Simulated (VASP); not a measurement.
# NaAl2O3 (C2/m) in VASP: further runs

The runs below take NaAl2O3 through single point, with PBE.

All numbers are computed with VASP 6.6.1; they aren't measurements. Logs are shortened: lines on timing, memory, paths and dates and some standing lists are left out, and cuts for length are marked.

## 1. The cell of the first run

Symmetry: C2/m, No. 12, monoclinic system. Conventional cell: a = 5.880 Å, b = 9.247 Å, c = 2.994 Å, α = 90.00°, β = 117.60°, γ = 90.00°. Na (site symmetry 2/m) has 10 O at 2.61 to 3.52 Å and 2 Na at 2.99 Å and 10 Al at 3.24 to 3.37 Å within 3.6 Å. Within 2.3 Å of Al (site symmetry 2) lie 4 O at 1.75 to 2.03 Å. O (site symmetry -1) has 2 Al at 1.75 Å within 2.3 Å. Within 2.8 Å of O (site symmetry 2/m) lie 4 Al at 2.03 Å and 2 Na at 2.61 Å and 4 O at 2.78 Å.

The cell was generated, and may not be a known phase.

## 2. Single point, PBE

Contents of INCAR:

```
PREC = Accurate
ENCUT = 600
EDIFF = 1E-6
ISMEAR = 0
SIGMA = 0.1
LREAL = F
LASPH = T
NELM = 120
ALGO = Normal
ISIF = 2
LWAVE = F
LCHARG = F
GGA = PE
NBANDS = 24
GGA_COMPAT = F
```

Contents of KPOINTS:

```
Automatic mesh
0
Gamma
  4 4 6
```

Contents of POSCAR:

```
NaAl2O3
1.0
    2.9400186089     -4.6234901877      0.0000000000
    2.9400186089      4.6234901877      0.0000000000
   -1.3874156336      0.0000000000      2.6534224565
Na Al O
1 2 3
Direct
    0.0000000000      0.0000000000      0.0000000000
    0.3519093852      0.6480906148      0.0000000000
    0.6480906148      0.3519093852      0.0000000000
    0.5000000000      0.0000000000      0.0000000000
    0.0000000000      0.5000000000      0.0000000000
    0.5000000000      0.5000000000      0.5000000000
```

Potentials or basis: VASP PAW PBE potentials, release 64 (Na_pv, Al, O).

Command:

```sh
$ cat potpaw_PBE.64/Na_pv/POTCAR potpaw_PBE.64/Al/POTCAR potpaw_PBE.64/O/POTCAR > POTCAR
$ mpirun -np 1 vasp_std > vasp.out
```

OUTCAR:

```text
PREC = Accurate
   ENCUT = 600
   EDIFF = 1E-6
   ISMEAR = 0
   LREAL = F
   LASPH = T
   NELM = 120
   ISIF = 2
   GGA = PE

 ion  position               nearest neighbor table
   1  0.000  0.000  0.000-
   2  0.352  0.648  0.000-   4 1.75   5 1.75   6 2.03   6 2.03   3 2.74
   3  0.648  0.352  0.000-   4 1.75   5 1.75   6 2.03   6 2.03   2 2.74
   4  0.500  0.000  0.000-   2 1.75   3 1.75
   5  0.000  0.500  0.000-   2 1.75   3 1.75
   6  0.500  0.500  0.500-   2 2.03   3 2.03   2 2.03   3 2.03

  LATTYP: Found a base centered monoclinic cell.
 ALAT       =     5.8800372178
 B/A-ratio  =     1.5726057562
 C/A-ratio  =     0.5092240979
 COS(beta)  =    -0.4633589558

  Lattice vectors:

 A1 = (   2.9400186089,  -4.6234901877,   0.0000000000)
 A2 = (   2.9400186089,   4.6234901877,   0.0000000000)
 A3 = (  -1.3874156336,   0.0000000000,   2.6534224565)

Analysis of symmetry for initial positions (statically):
=====================================================================
 Subroutine PRICEL returns:
 Original cell was already a primitive cell.

 Routine SETGRP: Setting up the symmetry group for a
 base centered monoclinic supercell.

 Subroutine GETGRP returns: Found  4 space group operations
 (whereof  4 operations were pure point group operations)
 out of a pool of  4 trial point group operations.

The static configuration has the point symmetry C_2h.

Analysis of symmetry for dynamics (positions and initial velocities):
=====================================================================
 Subroutine PRICEL returns:
 Original cell was already a primitive cell.

 Routine SETGRP: Setting up the symmetry group for a
 base centered monoclinic supercell.

 Subroutine GETGRP returns: Found  4 space group operations
 (whereof  4 operations were pure point group operations)
 out of a pool of  4 trial point group operations.

The dynamic configuration has the point symmetry C_2h.

 Subroutine INISYM returns: Found  4 space group operations
 (whereof  4 operations are pure point group operations),
 and found     1 'primitive' translations

----------------------------------------------------------------------------------------

                                     Primitive cell

  volume of cell :      72.1367

  direct lattice vectors                    reciprocal lattice vectors
     2.940018609 -4.623490188  0.000000000     0.170066951 -0.108143411  0.088924229
     2.940018609  4.623490188  0.000000000     0.170066951  0.108143411  0.088924229
    -1.387415634  0.000000000  2.653422456     0.000000000  0.000000000  0.376871763

  length of vectors
     5.479084863  5.479084863  2.994256648     0.220284551  0.220284551  0.376871763

  position of ions in fractional coordinates (direct lattice)
     0.000000000  0.000000000  0.000000000
     0.351909385  0.648090615  0.000000000
     0.648090615  0.351909385  0.000000000
     0.500000000  0.000000000  0.000000000
     0.000000000  0.500000000  0.000000000
     0.500000000  0.500000000  0.500000000

  ion indices of the primitive-cell ions
   primitive index   ion index
                 1           1
                 2           2
                 3           3
                 4           4
                 5           5
                 6           6

----------------------------------------------------------------------------------------

 KPOINTS: Automatic mesh

Automatic generation of k-mesh.
 Grid dimensions read from file:
 generate k-points for:    4    4    6

 Generating k-lattice:

  Cartesian coordinates                     Fractional coordinates (reciprocal lattice)
     0.042516738 -0.027035853  0.022231057     0.250000000  0.000000000  0.000000000
     0.042516738  0.027035853  0.022231057     0.000000000  0.250000000  0.000000000
     0.000000000  0.000000000  0.062811961     0.000000000  0.000000000  0.166666667

  Length of vectors
     0.055071138  0.055071138  0.062811961

  Shift w.r.t. Gamma in fractional coordinates (k-lattice)
     0.000000000  0.000000000  0.000000000

 Subroutine IBZKPT returns following result:
 ===========================================

 Found     34 irreducible k-points:

 Following reciprocal coordinates:
            Coordinates               Weight
  0.000000  0.000000  0.000000      1.000000
  0.250000  0.000000 -0.000000      4.000000
  0.500000  0.000000 -0.000000      2.000000
  0.250000  0.250000 -0.000000      2.000000
  0.500000  0.250000  0.000000      4.000000
 -0.250000  0.250000  0.000000      2.000000
[... 16 lines left out ...]
  0.500000  0.250000  0.333333      4.000000
 -0.250000  0.250000  0.333333      4.000000
 [... further k-points ...]
   k-points           NKPTS =     34   k-points in BZ     NKDIM =     34   number of bands    NBANDS=     24
   number of dos      NEDOS =    301   number of ions     NIONS =      6
   total plane-waves  NPLWV =  55296
   dimension x,y,z NGX =    48 NGY =   48 NGZ =   24
   dimension x,y,z NGXF=    96 NGYF=   96 NGZF=   48
   ions per type =               1   2   3
   NGX,Y,Z   is equivalent  to a cutoff of  14.56, 14.56, 13.33 a.u.
   NGXF,Y,Z  is equivalent  to a cutoff of  29.13, 29.13, 26.65 a.u.
 SYSTEM =  unknown system
   PREC   = accura    normal or accurate (medium, high low for compatibility)
   ISTART =      0    job   : 0-new  1-cont  2-samecut
   ICHARG =      2    charge: 1-file 2-atom 10-const
   ISPIN  =      1    spin polarized calculation?
   LNONCOLLINEAR =      F non collinear calculations
   LSORBIT =      F    spin-orbit coupling
   LASPH  =      T    aspherical Exc in radial PAW
   ENCUT  =  600.0 eV  44.10 Ry    6.64 a.u.  10.94 10.94  5.98*2*pi/ulx,y,z
   NELM   =    120;   NELMIN=  2; NELMDL= -5     # of ELM steps
   EDIFF  = 0.1E-05   stopping-criterion for ELM
   LREAL  =      F    real-space projection
   EDIFFG = 0.1E-04   stopping-criterion for IOM
   NSW    =      0    number of steps for IOM
   IBRION =     -1    ionic relax: 0-MD 1-quasi-New 2-CG
   NFREE  =      0    steps in history (QN), initial steepest desc. (CG)
   ISIF   =      2    stress and relaxation
   ISYM   =      2    0-nonsym 1-usesym 2-fastsym
   POTIM  = 0.5000    time-step for ionic-motion
   TEBEG  =    0.0;   TEEND  =   0.0 temperature during run
   PSTRESS=    0.0 pullay stress
   NELECT =      31.0000    total number of electrons
   NUPDOWN=      -1.0000    fix difference up-down
   EMIN   =  10.00;   EMAX   =-10.00  energy-range for DOS
   EFERMI =   0.00;   METHOD = LEGACY
   ISMEAR =     0;   SIGMA  =   0.10  broadening in eV -4-tet -1-fermi 0-gaus
   EFERMI_NEDOS =   21; number of points for ismear=-14 and -15
   IALGO  =     38    algorithm
   IMIX   =      4    mixing-type and parameters
     AMIX     =   0.40;   BMIX     =  1.00
     AMIX_MAG =   1.60;   BMIX_MAG =  1.00
  volume/ion in A,a.u.               =      12.02        81.13
  Fermi-wavevector in a.u.,A,eV,Ry     =   1.235407  2.334580 20.765613  1.526230
  Thomas-Fermi vector in A             =   2.370057
   LORBIT       =      0    0 simple, 1 ext, 2 COOP (PROOUT), +10 PAW based schemes
   GGA     = PE    functional components
   LHFCALC =     F    Hartree Fock is set to
   AEXX    =    0.0000 exact exchange contribution
   IVDW    =     0    specifies the selected vdW correction
   LEPSILON=     F    determine dielectric tensor
   LRPA    =     F    only Hartree local field effects (RPA)
 non-spin polarized calculation
 Gauss-broadening in eV      SIGMA  =   0.10
  energy-cutoff  :      600.00
  volume of cell :       72.14
 maximum number of plane-waves:      2425
 NGX is ok and might be reduce to    48

 number of electron      31.0000000 magnetization

 Free energy of the ion-electron system (eV)
  ---------------------------------------------------
  ext. energy  EPLUGINS =         0.00000000
  ---------------------------------------------------
  free energy    TOTEN  =       -35.76617560 eV

  energy without entropy =      -35.75865001  energy(sigma->0) =      -35.76241280

 E-fermi :   7.5549     XC(G=0):  -9.9993

 val. band max:        7.4946943792   @ k =   0.5000   0.5000   0.3333
 cond. band min:       7.5778998163   @ k =   0.5000   0.2500   0.5000
 fundamental gap:      0.0832054371
 Fermi energy:         7.5548592932

 k-point     1 :       0.0000    0.0000    0.0000
  band No.  band energies     occupation
      1     -18.5355      2.00000
      2     -18.5254      2.00000
      3     -18.5173      2.00000
      4     -15.1440      2.00000
      5     -13.7770      2.00000
      6     -13.3738      2.00000
[... 16 lines left out ...]
     23      14.9581      0.00000
     24      14.9908      0.00000

 k-point     2 :       0.2500    0.0000   -0.0000
  band No.  band energies     occupation
      1     -18.5434      2.00000
      2     -18.5272      2.00000
      3     -18.5178      2.00000
      4     -15.0440      2.00000
      5     -13.7894      2.00000
      6     -13.4925      2.00000
[... 16 lines left out ...]
     23      14.9272      0.00000
     24      15.2957      0.00000

 k-point     3 :       0.5000    0.0000   -0.0000
  band No.  band energies     occupation
      1     -18.5514      2.00000
      2     -18.5288      2.00000
      3     -18.5180      2.00000
      4     -14.9260      2.00000
      5     -13.8227      2.00000
      6     -13.6073      2.00000
[... 16 lines left out ...]
     23      14.6401      0.00000
     24      14.7917      0.00000
[... 514 lines left out ...]
 k-point    23 :       0.5000    0.2500    0.3333
  band No.  band energies     occupation
      1     -18.6361      2.00000
      2     -18.5205      2.00000
      3     -18.5155      2.00000
      4     -14.4633      2.00000
      5     -13.7034      2.00000
      6     -13.2641      2.00000
[... 16 lines left out ...]
     23      14.4478      0.00000
     24      14.7424      0.00000

 k-point    24 :      -0.2500    0.2500    0.3333
  band No.  band energies     occupation
      1     -18.6359      2.00000
      2     -18.5274      2.00000
      3     -18.5137      2.00000
      4     -14.4891      2.00000
      5     -13.6334      2.00000
      6     -13.2836      2.00000
[... 16 lines left out ...]
     23      14.1767      0.00000
     24      14.6432      0.00000

 [... further k-points ...]
[... 5 lines left out ...]
  --------------------------------------------------------------------------------------
  -------------------------------------------------------------------------------------
  Total        0.2008847     -0.1338323      2.4078547      0.0000000      0.0000000      0.2698741
  in kB        4.4617059     -2.9724543     53.4791428      0.0000000      0.0000000      5.9939818
  external PRESSURE =      18.3227981 kB  Pullay stress =       0.0000000 kB

 VOLUME and BASIS-vectors are now :
 -----------------------------------------------------------------------------
  energy-cutoff  :      600.00
  volume of cell :       72.14
      direct lattice vectors                 reciprocal lattice vectors
     2.940018609 -4.623490188  0.000000000     0.170066951 -0.108143411  0.088924229
     2.940018609  4.623490188  0.000000000     0.170066951  0.108143411  0.088924229
    -1.387415634  0.000000000  2.653422456     0.000000000  0.000000000  0.376871763

 POSITION                                       TOTAL-FORCE (eV/Angst)
 -----------------------------------------------------------------------------------
      0.00000      0.00000      0.00000        -0.000000      0.000000      0.000000
      2.94002      1.36939      0.00000         0.000000     -0.095876      0.000000
      2.94002     -1.36939      0.00000         0.000000      0.095876      0.000000
      1.47001     -2.31175      0.00000        -0.000000     -0.000000      0.000000
      1.47001      2.31175      0.00000        -0.000000      0.000000      0.000000
      2.24631      0.00000      1.32671        -0.000000      0.000000      0.000000
 -----------------------------------------------------------------------------------
    total drift:                               -0.000000      0.000000      0.000000

  FREE ENERGIE OF THE ION-ELECTRON SYSTEM (eV)
  ---------------------------------------------------
  free  energy   TOTEN  =       -35.7661755978 eV

  energy  without entropy=      -35.7586500101  energy(sigma->0) =      -35.76241280
```

Run time: 74 s. Hardware: 1 thread of Intel Xeon 8481C, shared host; peak memory 0.25 GiB.

Results:

| Property | Result |
| --- | --- |
| Free energy | -35.7662 eV |
| Pressure | 1.8 GPa |
| Largest force | 0.096 eV/Å |
| Band gap on the k mesh | zero (an odd number of electrons rules out a gap without spin polarisation) |

Forces in eV/Å, atoms in the order of the input:
```
Na   0.000  0.000  0.000
Al   0.000 -0.096  0.000
Al   0.000  0.096  0.000
O    0.000  0.000  0.000
O    0.000  0.000  0.000
O    0.000  0.000  0.000
```

Levels at points of the mesh, in eV from the Fermi level:
| k point | band 12 | band 13 | band 14 | band 15 | band 16 | band 17 | band 18 | band 19 |
| --- | --- | --- | --- | --- | --- | --- | --- | --- |
| (0.00, 0.00, 0.00) | -6.40 | -4.88 | -4.83 | -4.50 | -3.00 | 1.59 | 1.71 | 2.25 |
| (0.50, 0.00, 0.00) | -6.43 | -5.77 | -5.05 | -4.70 | -1.21 | 0.29 | 2.61 | 3.42 |
| (0.50, 0.50, 0.00) | -7.28 | -5.38 | -5.24 | -4.61 | -0.85 | 0.75 | 2.13 | 2.60 |
| (0.00, 0.00, 0.50) | -6.64 | -6.54 | -5.51 | -5.44 | 1.03 | 2.27 | 3.46 | 3.58 |
| (0.50, 0.00, 0.50) | -6.90 | -6.16 | -5.96 | -5.33 | 0.92 | 1.49 | 2.58 | 3.68 |
| (0.50, 0.50, 0.50) | -6.40 | -5.54 | -5.27 | -5.07 | -0.48 | 1.27 | 1.94 | 3.56 |

Caveat: the k points lie up to 0.39 Å⁻¹ apart, too coarse for converged energies and pressures of a metal; an odd number of electrons without spin polarisation forces a metal; a magnetic or distorted state may lie lower.

(Continued in part 2 of 3.)

The gap in the log of VASP goes by the Fermi energy; the results here count the filled bands.